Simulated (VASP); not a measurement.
# C (P-1) in VASP: single point with PBE+D3(BJ)

Aim: the single point of C with PBE+D3(BJ).

Everything below comes from runs of VASP 6.6.1. Logs are shortened: lines on timing, memory, paths and dates and some standing lists are left out, and cuts for length are marked.

## 1. The cell of the first run

The typed cell holds 2 atoms: a = 2.465 Å, b = 2.465 Å, c = 3.572 Å, α = 90.00°, β = 90.00°, γ = 120.00°.

## 2. Single point, PBE+D3(BJ) (atoms displaced along several vibrational modes)

INCAR

```
PREC = Accurate ; ENCUT = 520
EDIFF = 1E-7 ; ISMEAR = 0
SIGMA = 0.15 ; LREAL = False
LASPH = True ; NELM = 80
ALGO = Fast ; ISIF = 2
LWAVE = False ; LCHARG = True
GGA = PE ; IVDW = 12
LELF = True ; LVHAR = True
NBANDS = 11
```

KPOINTS

```
regular mesh
0
Gamma
  21 21 12
```

POSCAR

```
C
1.0
    2.4646600538      0.0000000000      0.0000000000
   -1.2323300269      2.1344582183      0.0000000000
    0.0000000000      0.0000000000      3.5719697732
C
2
Direct
    0.3089892053      0.6666666667     -0.0087626721
    0.6910107947      0.3333333333      0.0087626721
```

Potentials or basis: VASP PAW PBE potentials, release 64 (C).

Command:

```
$ cat potpaw_PBE.64/C/POTCAR > POTCAR
$ mpirun -np 1 vasp_std > vasp.out
```

OUTCAR:

```text
PREC = Accurate
   ENCUT = 520
   EDIFF = 1E-7
   ISMEAR = 0
   LREAL = False
   LASPH = True
   NELM = 80
   ISIF = 2
   GGA = PE
   IVDW = 12
 IVDW          = 12

 ion  position               nearest neighbor table
   1  0.309  0.667  0.991-   2 1.32   2 1.43   2 1.53
   2  0.691  0.333  0.009-   1 1.32   1 1.43   1 1.53

  LATTYP: Found a hexagonal cell.
 ALAT       =     2.4646600538
 C/A-ratio  =     1.4492748270

  Lattice vectors:

 A1 = (   2.4646600538,   0.0000000000,   0.0000000000)
 A2 = (  -1.2323300269,   2.1344582183,   0.0000000000)
 A3 = (   0.0000000000,   0.0000000000,   3.5719697732)

Analysis of symmetry for initial positions (statically):
=====================================================================
 Subroutine PRICEL returns:
 Original cell was already a primitive cell.

 Routine SETGRP: Setting up the symmetry group for a
 hexagonal supercell.

 Subroutine GETGRP returns: Found  2 space group operations
 (whereof  2 operations were pure point group operations)
 out of a pool of 24 trial point group operations.

The static configuration has the point symmetry S_2 .

Analysis of symmetry for dynamics (positions and initial velocities):
=====================================================================
 Subroutine PRICEL returns:
 Original cell was already a primitive cell.

 Routine SETGRP: Setting up the symmetry group for a
 hexagonal supercell.

 Subroutine GETGRP returns: Found  2 space group operations
 (whereof  2 operations were pure point group operations)
 out of a pool of 24 trial point group operations.

The dynamic configuration has the point symmetry S_2 .

 Subroutine INISYM returns: Found  2 space group operations
 (whereof  2 operations are pure point group operations),
 and found     1 'primitive' translations

----------------------------------------------------------------------------------------

                                     Primitive cell

  volume of cell :      18.7911

  direct lattice vectors                    reciprocal lattice vectors
     2.464660054  0.000000000  0.000000000     0.405735468  0.234251482  0.000000000
    -1.232330027  2.134458218  0.000000000     0.000000000  0.468502963  0.000000000
     0.000000000  0.000000000  3.571969773     0.000000000  0.000000000  0.279957576

  length of vectors
     2.464660054  2.464660054  3.571969773     0.468502963  0.468502963  0.279957576

  position of ions in fractional coordinates (direct lattice)
     0.308989205  0.666666667  0.991237328
     0.691010795  0.333333333  0.008762672

  ion indices of the primitive-cell ions
   primitive index   ion index
                 1           1
                 2           2

----------------------------------------------------------------------------------------

 KPOINTS: regular mesh

Automatic generation of k-mesh.
 Grid dimensions read from file:
 generate k-points for:   21   21   12

 Generating k-lattice:

  Cartesian coordinates                     Fractional coordinates (reciprocal lattice)
     0.019320737  0.011154832  0.000000000     0.047619048  0.000000000  0.000000000
     0.000000000  0.022309665  0.000000000     0.000000000  0.047619048  0.000000000
     0.000000000  0.000000000  0.023329798     0.000000000  0.000000000  0.083333333

  Length of vectors
     0.022309665  0.022309665  0.023329798

  Shift w.r.t. Gamma in fractional coordinates (k-lattice)
     0.000000000  0.000000000  0.000000000

 Subroutine IBZKPT returns following result:
 ===========================================

 Found   2647 irreducible k-points:

 Following reciprocal coordinates:
            Coordinates               Weight
  0.000000  0.000000  0.000000      1.000000
  0.047619 -0.000000  0.000000      2.000000
  0.000000  0.047619  0.000000      2.000000
 -0.047619  0.047619  0.000000      2.000000
  0.095238 -0.000000  0.000000      2.000000
  0.000000  0.095238  0.000000      2.000000
[... 16 lines left out ...]
  0.380952 -0.000000  0.000000      2.000000
  0.000000  0.380952  0.000000      2.000000
 [... further k-points ...]
   k-points           NKPTS =   2647   k-points in BZ     NKDIM =   2647   number of bands    NBANDS=     11
   number of dos      NEDOS =    301   number of ions     NIONS =      2
   total plane-waves  NPLWV =   9072
   dimension x,y,z NGX =    18 NGY =   18 NGZ =   28
   dimension x,y,z NGXF=    36 NGYF=   36 NGZF=   56
   ions per type =               2
   NGX,Y,Z   is equivalent  to a cutoff of  12.14, 12.14, 13.03 a.u.
   NGXF,Y,Z  is equivalent  to a cutoff of  24.28, 24.28, 26.06 a.u.
 SYSTEM =  unknown system
   PREC   = accura    normal or accurate (medium, high low for compatibility)
   ISTART =      0    job   : 0-new  1-cont  2-samecut
   ICHARG =      2    charge: 1-file 2-atom 10-const
   ISPIN  =      1    spin polarized calculation?
   LNONCOLLINEAR =      F non collinear calculations
   LSORBIT =      F    spin-orbit coupling
   LASPH  =      T    aspherical Exc in radial PAW
   ENCUT  =  520.0 eV  38.22 Ry    6.18 a.u.   4.58  4.58  6.64*2*pi/ulx,y,z
   NELM   =     80;   NELMIN=  2; NELMDL= -5     # of ELM steps
   EDIFF  = 0.1E-06   stopping-criterion for ELM
   LREAL  =      F    real-space projection
   EDIFFG = 0.1E-05   stopping-criterion for IOM
   NSW    =      0    number of steps for IOM
   IBRION =     -1    ionic relax: 0-MD 1-quasi-New 2-CG
   NFREE  =      0    steps in history (QN), initial steepest desc. (CG)
   ISIF   =      2    stress and relaxation
   ISYM   =      2    0-nonsym 1-usesym 2-fastsym
   POTIM  = 0.5000    time-step for ionic-motion
   TEBEG  =    0.0;   TEEND  =   0.0 temperature during run
   PSTRESS=    0.0 pullay stress
   NELECT =       8.0000    total number of electrons
   NUPDOWN=      -1.0000    fix difference up-down
   EMIN   =  10.00;   EMAX   =-10.00  energy-range for DOS
   EFERMI =   0.00;   METHOD = LEGACY
   ISMEAR =     0;   SIGMA  =   0.15  broadening in eV -4-tet -1-fermi 0-gaus
   EFERMI_NEDOS =   21; number of points for ismear=-14 and -15
   IALGO  =     68    algorithm
   IMIX   =      4    mixing-type and parameters
     AMIX     =   0.40;   BMIX     =  1.00
     AMIX_MAG =   1.60;   BMIX_MAG =  1.00
  volume/ion in A,a.u.               =       9.40        63.40
  Fermi-wavevector in a.u.,A,eV,Ry     =   1.231556  2.327303 20.636352  1.516729
  Thomas-Fermi vector in A             =   2.366360
   LORBIT       =      0    0 simple, 1 ext, 2 COOP (PROOUT), +10 PAW based schemes
   GGA     = PE    functional components
   LHFCALC =     F    Hartree Fock is set to
   AEXX    =    0.0000 exact exchange contribution
   IVDW    =    12    specifies the selected vdW correction
   LEPSILON=     F    determine dielectric tensor
   LRPA    =     F    only Hartree local field effects (RPA)
 non-spin polarized calculation
 RMM-DIIS sequential band-by-band and
 Gauss-broadening in eV      SIGMA  =   0.15
  energy-cutoff  :      520.00
  volume of cell :       18.79
 maximum number of plane-waves:       522
   NGX =  9   NGY =  9   NGZ = 13

 number of electron       7.9999998 magnetization

 Free energy of the ion-electron system (eV)
  ---------------------------------------------------
  ext. energy  EPLUGINS =         0.00000000
  ---------------------------------------------------
  free energy    TOTEN  =       -18.01065361 eV

  energy without entropy =      -18.01010418  energy(sigma->0) =      -18.01037890

 E-fermi :   4.0005     XC(G=0):  -9.8748

 val. band max:        3.9272052355   @ k =   0.3810   0.2381   0.4167
 cond. band min:       4.0391012965   @ k =  -0.3333  -0.2857   0.1667
 fundamental gap:      0.1118960610
 Fermi energy:         4.0004898641

 k-point     1 :       0.0000    0.0000    0.0000
  band No.  band energies     occupation
      1     -15.4633      2.00000
      2      -2.7445      2.00000
      3      -0.5383      2.00000
      4       3.0419      2.00000
      5       7.9272      0.00000
      6      10.1546      0.00000
      7      14.5901      0.00000
      8      15.8991      0.00000
      9      16.8263      0.00000
     10      26.2640      0.00000
     11      27.4793      0.00000

 k-point     2 :       0.0476   -0.0000    0.0000
  band No.  band energies     occupation
      1     -15.4106      2.00000
      2      -2.6806      2.00000
      3      -0.6997      2.00000
      4       2.8414      2.00000
      5       7.9916      0.00000
      6      10.4254      0.00000
      7      14.5431      0.00000
      8      15.6936      0.00000
      9      16.9521      0.00000
     10      26.4607      0.00000
     11      27.4804      0.00000

 k-point     3 :       0.0000    0.0476    0.0000
  band No.  band energies     occupation
      1     -15.4099      2.00000
      2      -2.6827      2.00000
      3      -0.6767      2.00000
      4       2.8346      2.00000
      5       7.9903      0.00000
      6      10.2496      0.00000
      7      14.8019      0.00000
      8      15.7188      0.00000
      9      16.8799      0.00000
     10      26.4323      0.00000
     11      27.3905      0.00000

 k-point     4 :      -0.0476    0.0476    0.0000
  band No.  band energies     occupation
      1     -15.4092      2.00000
      2      -2.6853      2.00000
      3      -0.6239      2.00000
      4       2.7339      2.00000
      5       7.9853      0.00000
      6      10.3131      0.00000
      7      14.8004      0.00000
      8      15.7474      0.00000
      9      16.8758      0.00000
     10      26.4240      0.00000
     11      27.3352      0.00000

 k-point     5 :       0.0952   -0.0000    0.0000
  band No.  band energies     occupation
      1     -15.2522      2.00000
      2      -2.4897      2.00000
      3      -1.1628      2.00000
      4       2.3241      2.00000
      5       8.1852      0.00000
      6      11.1201      0.00000
      7      14.4499      0.00000
      8      15.1156      0.00000
      9      17.3079      0.00000
     10      27.0034      0.00000
     11      27.4129      0.00000
[... 211 lines left out ...]
 k-point    21 :       0.0000    0.3333    0.0000
  band No.  band energies     occupation
      1     -12.8925      2.00000
      2      -5.7326      2.00000
      3      -1.1858      2.00000
      4       0.1330      2.00000
      5       9.3973      0.00000
      6      10.8568      0.00000
      7      11.5236      0.00000
      8      19.1522      0.00000
      9      21.2755      0.00000
     10      23.5080      0.00000
     11      25.2490      0.00000

 k-point    22 :      -0.3333    0.3333    0.0000
  band No.  band energies     occupation
      1     -12.8689      2.00000
      2      -5.0050      2.00000
      3      -2.3239      2.00000
      4      -0.0820      2.00000
      5      10.0150      0.00000
      6      11.1365      0.00000
      7      11.6527      0.00000
      8      19.2088      0.00000
      9      21.9529      0.00000
     10      22.5505      0.00000
     11      24.0261      0.00000

 k-point    23 :       0.3810   -0.0000    0.0000
  band No.  band energies     occupation
      1     -12.1607      2.00000
      2      -7.2049      2.00000
      3      -1.1646      2.00000
      4       1.2068      2.00000
      5       7.5962      0.00000
      6      11.7259      0.00000
      7      12.3510      0.00000
      8      18.1285      0.00000
      9      21.0440      0.00000
     10      23.9231      0.00000
     11      26.5245      0.00000

 k-point    24 :       0.0000    0.3810    0.0000
  band No.  band energies     occupation
      1     -12.1360      2.00000
      2      -6.8771      2.00000
      3      -1.5621      2.00000
      4       0.8995      2.00000
      5       8.3049      0.00000
      6      10.8049      0.00000
      7      12.3686      0.00000
      8      18.3775      0.00000
      9      22.6297      0.00000
     10      23.0843      0.00000
     11      25.3201      0.00000

 [... further k-points ...]

------------------------ aborting loop because EDIFF is reached ----------------------------------------

 Edisp (eV)   -0.29037

 E8    (eV) :    -0.0816

  FORCE on cell =-STRESS in cart. coord.  units (eV):
  Direction    XX          YY          ZZ          XY          YZ          ZX
  --------------------------------------------------------------------------------------
  -------------------------------------------------------------------------------------
  Total       1.31343     0.97410    -0.08685     1.45604    -0.05848    -0.40060
  in kB     111.98640    83.05446    -7.40488   124.14605    -4.98603   -34.15587
  external pressure =       62.55 kB  Pullay stress =        0.00 kB

 VOLUME and BASIS-vectors are now :
 -----------------------------------------------------------------------------
  energy-cutoff  :      520.00
  volume of cell :       18.79
      direct lattice vectors                 reciprocal lattice vectors
     2.464660054  0.000000000  0.000000000     0.405735468  0.234251482  0.000000000
    -1.232330027  2.134458218  0.000000000     0.000000000  0.468502963  0.000000000
     0.000000000  0.000000000  3.571969773     0.000000000  0.000000000  0.279957576

 POSITION                                       TOTAL-FORCE (eV/Angst)
 -----------------------------------------------------------------------------------
     -0.06000      1.42297      3.54067         6.398505      0.934160      0.950832
      1.29233      0.71149      0.03130        -6.398505     -0.934160     -0.950832
 -----------------------------------------------------------------------------------
    total drift:                                0.000000     -0.000000      0.000000

  FREE ENERGIE OF THE ION-ELECTRON SYSTEM (eV)
  ---------------------------------------------------
  free  energy   TOTEN  =       -18.3010212193 eV

  energy  without entropy=      -18.3004717922  energy(sigma->0) =      -18.30074651
```

Run time: 11 min. Hardware: 1 thread of Oxide Virtual Turin-like, shared host; peak memory 0.47 GiB.

What came out:

```
Free energy                : -18.3010 eV
Pressure                   : 6.3 GPa
Largest force              : 6.536 eV/Å
Band gap on the k mesh     : zero (bands 4 and 5 overlap by 0.45 eV)
Dispersion energy per atom : -0.145 eV
```

Forces on the atoms (eV/Å):
```
C    6.399  0.934  0.951
C   -6.399 -0.934 -0.951
```

Caveat: the cell differs from its parent crystal (atoms displaced along several vibrational modes); the stress differs along the axes, from -1 to 11 GPa; forces of over 1 eV/Å act on the atoms, so gaps and moduli don't describe the material at rest.

The gap in the log of VASP goes by the Fermi energy; the results here count the filled bands.